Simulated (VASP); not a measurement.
Set up this calculation in VASP 6.6.1, as the native input.

```
Task                   : single point
Functional             : PBEsol
Potentials or basis    : VASP PAW PBE potentials, release 64 (H)
Cutoff                 : 400 eV
k mesh                 : 1 × 1 × 1
Occupations            : gaussian, width 0.005 eV
Spin                   : no spin polarisation
Dipole correction      : no
Further INCAR settings : ALGO = Normal; EDIFF = 1e-06; NBANDS = 8; ISYM = 0; NELMDL = -8
```

The structure of H2 lies in POSCAR:

```
H
1.0
   15.0000000000      0.0000000000      0.0000000000
    0.0000000000     15.5000000000      0.0000000000
    0.0000000000      0.0000000000     16.0000000000
H
2
Direct
    0.4747794771      0.4989640112      0.5012047606
    0.5252205229      0.5010359888      0.4987952394
```

One way to write it, as run:

INCAR

```
SYSTEM = H
PREC     = Accurate       ! precision mode
ENCUT    = 400            ! plane-wave cutoff, eV
EDIFF    = 1E-6           ! SCF threshold, eV
ISMEAR   = 0              ! smearing method
SIGMA    = 0.005          ! smearing width, eV
LREAL    = .False.        ! projectors in reciprocal space
LASPH    = .True.         ! aspherical terms in the spheres
NELM     = 120            ! most SCF steps
ALGO     = Normal         ! electronic algorithm
ISIF     = 2              ! what is computed and relaxed
LWAVE    = .False.        ! write WAVECAR
LCHARG   = .True.         ! write CHGCAR
GGA      = PS             ! functional
LELF     = .True.         ! ELF
LVHAR    = .True.       
ISYM     = 0            
NBANDS   = 8              ! bands
GGA_COMPAT= .False.      
NELMDL   = -8
```

KPOINTS

```
Automatic mesh
0
Gamma
  1 1 1
  0 0 0
```

Potentials or basis: VASP PAW PBE potentials, release 64 (H).

Command:

```console
$ cat potpaw_PBE.64/H/POTCAR > POTCAR
$ mpirun -np 1 vasp_gam > vasp.out
```

It gave:

| Property | Result |
| --- | --- |
| Largest force | 0.029 eV/Å |
| Gap between the frontier levels | 10.06 eV |

Caveat: the PAW data sets were made with another functional, which shifts forces and pressure a little.

It took 2.3 min on 1 thread of Intel(R) Xeon(R) Platinum 8559C (Emerald Rapids), with other jobs on the host, peak memory 1.5 GiB.
